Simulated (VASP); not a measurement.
# K2GeP2 (Cmcm) in VASP: single point with PBE

Aim: the single point of K2GeP2 with PBE.

All numbers are computed with VASP 6.6.1; they aren't measurements. Logs are shortened: lines on timing, memory, paths and dates and some standing lists are left out, and cuts for length are marked.

### Step 1. The cell of the first run

Symmetry: Cmcm, No. 63, orthorhombic system. Conventional cell: a = 6.548 Å, b = 13.898 Å, c = 5.747 Å, α = 90.00°, β = 90.00°, γ = 90.00°. K (site symmetry m2m) has 2 Ge at 3.29 Å and 6 P at 3.35 to 3.45 Å and 4 K at 3.72 to 4.00 Å within 4.3 Å. Within 4.5 Å of K (site symmetry m2m) lie 8 P at 3.40 to 4.47 Å and 6 K at 3.72 to 4.00 Å and 4 Ge at 3.77 Å. Ge (site symmetry 2/m) has 4 P at 2.31 Å and 2 Ge at 2.87 Å within 3.0 Å. P (site symmetry m) has 1 P at 2.23 Å and 2 Ge at 2.31 Å within 2.9 Å.

### Step 2. Single point, PBE

Input file INCAR:

```
SYSTEM = K2GeP2
PREC = Accurate
ENCUT = 500
EDIFF = 1E-6
ISMEAR = -1
SIGMA = 0.1
LREAL = .False.
LASPH = .True.
NELM = 120
ALGO = Normal
ISIF = 2
LWAVE = .False.
LCHARG = .False.
GGA = PE
NBANDS = 53
GGA_COMPAT = .False.
```

Input file KPOINTS:

```
Automatic mesh
0
Gamma
  3 3 3
  0 0 0
```

Input file POSCAR:

```
K2GeP2
1.0
    6.5476500000      0.0000000000      0.0000000000
    3.2738250000     -6.9488590000      0.0000000000
    0.0000000000      0.0000000000     -5.7472690000
K Ge P
4 2 4
Direct
    0.7867400000      0.4265200000      0.7500000000
    0.2132600000      0.5734800000      0.2500000000
    0.4136400000      0.1727200000      0.7500000000
    0.5863600000      0.8272800000      0.2500000000
    0.0000000000      0.0000000000      0.0000000000
    0.0000000000      0.0000000000      0.5000000000
    0.2721900000      0.7957600000      0.7500000000
    0.7278100000      0.2042400000      0.2500000000
    0.0679500000      0.2042400000      0.2500000000
    0.9320500000      0.7957600000      0.7500000000
```

Potentials or basis: VASP PAW PBE potentials, release 64 (K_sv, Ge_d, P).

Command:

```
$ cat potpaw_PBE.64/K_sv/POTCAR potpaw_PBE.64/Ge_d/POTCAR potpaw_PBE.64/P/POTCAR > POTCAR
$ mpirun -np 1 vasp_std > vasp.out
```

OUTCAR:

```text
SYSTEM = K2GeP2
   PREC = Accurate
   ENCUT = 500
   EDIFF = 1E-6
   ISMEAR = -1
   LREAL = .False.
   LASPH = .True.
   NELM = 120
   ISIF = 2
   GGA = PE

 ion  position               nearest neighbor table
   1  0.787  0.427  0.750-   5 3.29   6 3.29  10 3.35   7 3.35   3 3.72   3 3.72
   2  0.213  0.573  0.250-   5 3.29   6 3.29   9 3.35   8 3.35   4 3.72   4 3.72
   3  0.414  0.173  0.750-   1 3.72   1 3.72   4 3.74   4 3.74
   4  0.586  0.827  0.250-   2 3.72   2 3.72   3 3.74   3 3.74
   5  0.000  0.000  0.000-   7 2.31   8 2.31   9 2.31  10 2.31   6 2.87   6 2.87   1 3.29   2 3.29

   6  0.000  0.000  0.500-   7 2.31   8 2.31   9 2.31  10 2.31   5 2.87   5 2.87   1 3.29   2 3.29

   7  0.272  0.796  0.750-  10 2.23   6 2.31   5 2.31   1 3.35
   8  0.728  0.204  0.250-   9 2.23   6 2.31   5 2.31   2 3.35
   9  0.068  0.204  0.250-   8 2.23   6 2.31   5 2.31   2 3.35
  10  0.932  0.796  0.750-   7 2.23   6 2.31   5 2.31   1 3.35

  LATTYP: Found a base centered orthorhombic cell.
 ALAT       =     6.5476500000
 B/A-ratio  =     2.1225505334
 C/A-ratio  =     0.8777605706

  Lattice vectors:

 A1 = (   3.2738250000,   6.9488590000,   0.0000000000)
 A2 = (   3.2738250000,  -6.9488590000,   0.0000000000)
 A3 = (   0.0000000000,   0.0000000000,  -5.7472690000)

Analysis of symmetry for initial positions (statically):
=====================================================================
 Subroutine PRICEL returns:
 Original cell was already a primitive cell.

 Routine SETGRP: Setting up the symmetry group for a
 base centered orthorhombic supercell.

 Subroutine GETGRP returns: Found  8 space group operations
 (whereof  4 operations were pure point group operations)
 out of a pool of  8 trial point group operations.

The static configuration has the point symmetry C_2h.
 The point group associated with its full space group is D_2h.

Analysis of symmetry for dynamics (positions and initial velocities):
=====================================================================
 Subroutine PRICEL returns:
 Original cell was already a primitive cell.

 Routine SETGRP: Setting up the symmetry group for a
 base centered orthorhombic supercell.

 Subroutine GETGRP returns: Found  8 space group operations
 (whereof  4 operations were pure point group operations)
 out of a pool of  8 trial point group operations.

The dynamic configuration has the point symmetry C_2h.
 The point group associated with its full space group is D_2h.

 Subroutine INISYM returns: Found  8 space group operations
 (whereof  4 operations are pure point group operations),
 and found     1 'primitive' translations

----------------------------------------------------------------------------------------

                                     Primitive cell

  volume of cell :     261.4932

  direct lattice vectors                    reciprocal lattice vectors
     6.547650000  0.000000000  0.000000000     0.152726551  0.071954259  0.000000000
     3.273825000 -6.948859000  0.000000000     0.000000000 -0.143908518  0.000000000
     0.000000000  0.000000000 -5.747269000     0.000000000  0.000000000 -0.173995684

  length of vectors
     6.547650000  7.681443324  5.747269000     0.168827766  0.143908518  0.173995684

  position of ions in fractional coordinates (direct lattice)
     0.786740000  0.426520000  0.750000000
     0.213260000  0.573480000  0.250000000
     0.413640000  0.172720000  0.750000000
     0.586360000  0.827280000  0.250000000
     0.000000000  0.000000000  0.000000000
     0.000000000  0.000000000  0.500000000
     0.272190000  0.795760000  0.750000000
     0.727810000  0.204240000  0.250000000
     0.067950000  0.204240000  0.250000000
     0.932050000  0.795760000  0.750000000

  ion indices of the primitive-cell ions
   primitive index   ion index
                 1           1
                 2           2
                 3           3
                 4           4
                 5           5
                 6           6
                 7           7
                 8           8
                 9           9
                10          10

----------------------------------------------------------------------------------------

 KPOINTS: Automatic mesh

Automatic generation of k-mesh.
 Grid dimensions read from file:
 generate k-points for:    3    3    3

 Generating k-lattice:

  Cartesian coordinates                     Fractional coordinates (reciprocal lattice)
     0.050908850  0.023984753  0.000000000     0.333333333  0.000000000  0.000000000
     0.000000000 -0.047969506  0.000000000     0.000000000  0.333333333  0.000000000
     0.000000000  0.000000000 -0.057998561     0.000000000  0.000000000  0.333333333

  Length of vectors
     0.056275922  0.047969506  0.057998561

  Shift w.r.t. Gamma in fractional coordinates (k-lattice)
     0.000000000  0.000000000  0.000000000

 Subroutine IBZKPT returns following result:
 ===========================================

 Found      8 irreducible k-points:

 Following reciprocal coordinates:
            Coordinates               Weight
  0.000000  0.000000  0.000000      1.000000
  0.333333 -0.000000  0.000000      4.000000
  0.000000  0.333333  0.000000      2.000000
 -0.333333  0.333333  0.000000      2.000000
  0.000000  0.000000  0.333333      2.000000
  0.333333 -0.000000  0.333333      8.000000
  0.000000  0.333333  0.333333      4.000000
 -0.333333  0.333333  0.333333      4.000000
   k-points           NKPTS =      8   k-points in BZ     NKDIM =      8   number of bands    NBANDS=     53
   number of dos      NEDOS =    301   number of ions     NIONS =     10
   total plane-waves  NPLWV = 112896
   dimension x,y,z NGX =    48 NGY =   56 NGZ =   42
   dimension x,y,z NGXF=    96 NGYF=  112 NGZF=   84
   ions per type =               4   2   4
   NGX,Y,Z   is equivalent  to a cutoff of  12.19, 12.12, 12.15 a.u.
   NGXF,Y,Z  is equivalent  to a cutoff of  24.37, 24.24, 24.30 a.u.
 SYSTEM =  K2GeP2
   PREC   = accura    normal or accurate (medium, high low for compatibility)
   ISTART =      0    job   : 0-new  1-cont  2-samecut
   ICHARG =      2    charge: 1-file 2-atom 10-const
   ISPIN  =      1    spin polarized calculation?
   LNONCOLLINEAR =      F non collinear calculations
   LSORBIT =      F    spin-orbit coupling
   LASPH  =      T    aspherical Exc in radial PAW
   ENCUT  =  500.0 eV  36.75 Ry    6.06 a.u.  11.94 14.01 10.48*2*pi/ulx,y,z
   NELM   =    120;   NELMIN=  2; NELMDL= -5     # of ELM steps
   EDIFF  = 0.1E-05   stopping-criterion for ELM
   LREAL  =      F    real-space projection
   EDIFFG = 0.1E-04   stopping-criterion for IOM
   NSW    =      0    number of steps for IOM
   IBRION =     -1    ionic relax: 0-MD 1-quasi-New 2-CG
   NFREE  =      0    steps in history (QN), initial steepest desc. (CG)
   ISIF   =      2    stress and relaxation
   ISYM   =      2    0-nonsym 1-usesym 2-fastsym
   POTIM  = 0.5000    time-step for ionic-motion
   TEBEG  =    0.0;   TEEND  =   0.0 temperature during run
   PSTRESS=    0.0 pullay stress
   NELECT =      84.0000    total number of electrons
   NUPDOWN=      -1.0000    fix difference up-down
   EMIN   =  10.00;   EMAX   =-10.00  energy-range for DOS
   EFERMI =   0.00;   METHOD = LEGACY
   ISMEAR =    -1;   SIGMA  =   0.10  broadening in eV -4-tet -1-fermi 0-gaus
   EFERMI_NEDOS =   21; number of points for ismear=-14 and -15
   IALGO  =     38    algorithm
   IMIX   =      4    mixing-type and parameters
     AMIX     =   0.40;   BMIX     =  1.00
     AMIX_MAG =   1.60;   BMIX_MAG =  1.00
  volume/ion in A,a.u.               =      26.15       176.46
  Fermi-wavevector in a.u.,A,eV,Ry     =   1.121195  2.118751 17.103583  1.257078
  Thomas-Fermi vector in A             =   2.257847
   LORBIT       =      0    0 simple, 1 ext, 2 COOP (PROOUT), +10 PAW based schemes
   GGA     = PE    functional components
   LHFCALC =     F    Hartree Fock is set to
   AEXX    =    0.0000 exact exchange contribution
   IVDW    =     0    specifies the selected vdW correction
   LEPSILON=     F    determine dielectric tensor
   LRPA    =     F    only Hartree local field effects (RPA)
 non-spin polarized calculation
  energy-cutoff  :      500.00
  volume of cell :      261.49
 maximum number of plane-waves:      6655
   NGX = 23   NGY = 29   NGZ = 21

 number of electron      84.0000015 magnetization

 Free energy of the ion-electron system (eV)
  ---------------------------------------------------
  ext. energy  EPLUGINS =         0.00000000
  ---------------------------------------------------
  free energy    TOTEN  =       -33.91552900 eV

  energy without entropy =      -33.79506966  energy(sigma->0) =      -33.85529933

 E-fermi :   3.6578     XC(G=0):  -8.5848

 val. band max:        3.6025233608   @ k =   0.3333  -0.0000   0.3333
 cond. band min:       3.7134626403   @ k =  -0.3333   0.3333   0.3333
 fundamental gap:      0.1109392795
 Fermi energy:         3.6578405651

 k-point     1 :       0.0000    0.0000    0.0000
  band No.  band energies     occupation
      1     -28.1995      2.00000
      2     -28.1754      2.00000
      3     -27.3741      2.00000
      4     -27.3685      2.00000
      5     -21.3455      2.00000
      6     -21.2654      2.00000
[... 45 lines left out ...]
     52       7.4664      0.00000
     53       7.6080      0.00000

 k-point     2 :       0.3333   -0.0000    0.0000
  band No.  band energies     occupation
      1     -28.1992      2.00000
      2     -28.1754      2.00000
      3     -27.3729      2.00000
      4     -27.3701      2.00000
      5     -21.3455      2.00000
      6     -21.2654      2.00000
[... 45 lines left out ...]
     52       7.3238      0.00000
     53       7.8788      0.00000
[... 278 lines left out ...]
     52       7.1834      0.00000
     53       7.7327      0.00000

 k-point     8 :      -0.3333    0.3333    0.3333
  band No.  band energies     occupation
      1     -28.1931      2.00000
      2     -28.1813      2.00000
      3     -27.3721      2.00000
      4     -27.3708      2.00000
      5     -21.3122      2.00000
      6     -21.2550      2.00000
[... 45 lines left out ...]
     52       7.3316      0.00000
     53       7.6527      0.00000

------------------------ aborting loop because EDIFF is reached ----------------------------------------

  FORCE on cell =-STRESS in cart. coord.  units (eV):
  Direction    XX          YY          ZZ          XY          YZ          ZX
  --------------------------------------------------------------------------------------
  -------------------------------------------------------------------------------------
  Total        7.9873322     17.3728349     13.4502628      0.0000000      0.0000000      0.0000000
  in kB       48.9386349    106.4439039     82.4101820      0.0000000      0.0000000      0.0000000
  external PRESSURE =      79.2642403 kB  Pullay stress =       0.0000000 kB

 VOLUME and BASIS-vectors are now :
 -----------------------------------------------------------------------------
  energy-cutoff  :      500.00
  volume of cell :      261.49
      direct lattice vectors                 reciprocal lattice vectors
     6.547650000  0.000000000  0.000000000     0.152726551  0.071954259  0.000000000
     3.273825000 -6.948859000  0.000000000     0.000000000 -0.143908518  0.000000000
     0.000000000  0.000000000 -5.747269000     0.000000000  0.000000000 -0.173995684

 POSITION                                       TOTAL-FORCE (eV/Angst)
 -----------------------------------------------------------------------------------
      6.54765     -2.96383     -4.31045         0.000000     -0.477023      0.000000
      3.27382     -3.98503     -1.43682         0.000000      0.477023     -0.000000
      3.27382     -1.20021     -4.31045        -0.000000     -0.045934      0.000000
      6.54765     -5.74865     -1.43682         0.000000      0.045934      0.000000
      0.00000      0.00000      0.00000         0.000000     -0.000000     -0.000000
      0.00000      0.00000     -2.87363         0.000000     -0.000000     -0.000000
      4.38738     -5.52962     -4.31045         2.128911      2.385084     -0.000000
      5.43409     -1.41923     -1.43682        -2.128911     -2.385084     -0.000000
      1.11356     -1.41923     -1.43682         2.128911     -2.385084     -0.000000
      8.70792     -5.52962     -4.31045        -2.128911      2.385084     -0.000000
 -----------------------------------------------------------------------------------
    total drift:                               -0.000000     -0.000000     -0.000000

  FREE ENERGIE OF THE ION-ELECTRON SYSTEM (eV)
  ---------------------------------------------------
  free  energy   TOTEN  =       -33.9155289979 eV

  energy  without entropy=      -33.7950696630  energy(sigma->0) =      -33.85529933
```

Wall time 2.8 min (1 thread of Intel Xeon 8481C, shared host); peak memory 0.37 GiB.

Results:

```
Free energy            : -33.9155 eV
Pressure               : 7.9 GPa
Largest force          : 3.197 eV/Å
Band gap on the k mesh : zero (bands 42 and 43 overlap by 0.02 eV)
```

Forces in eV/Å, atoms in the order of the input:
```
K    0.000 -0.477  0.000
K    0.000  0.477  0.000
K    0.000 -0.046  0.000
K    0.000  0.046  0.000
Ge   0.000  0.000  0.000
Ge   0.000  0.000  0.000
P    2.129  2.385  0.000
P   -2.129 -2.385  0.000
P    2.129 -2.385  0.000
P   -2.129  2.385  0.000
```

Levels at points of the mesh, in eV from the Fermi level:
```csv
k point,band 39,band 40,band 41,band 42,band 43,band 44,band 45,band 46
"(0.00, 0.00, 0.00)",-1.68,-1.11,-1.09,-1.00,0.32,2.37,2.41,2.63
```

Caveat: the k points lie up to 0.36 Å⁻¹ apart; semilocal functionals underestimate gaps, and a narrow one can read as zero; forces of over 1 eV/Å act on the atoms, so gaps and moduli don't describe the material at rest.

The gap in the log of VASP goes by the Fermi energy; the results here count the filled bands.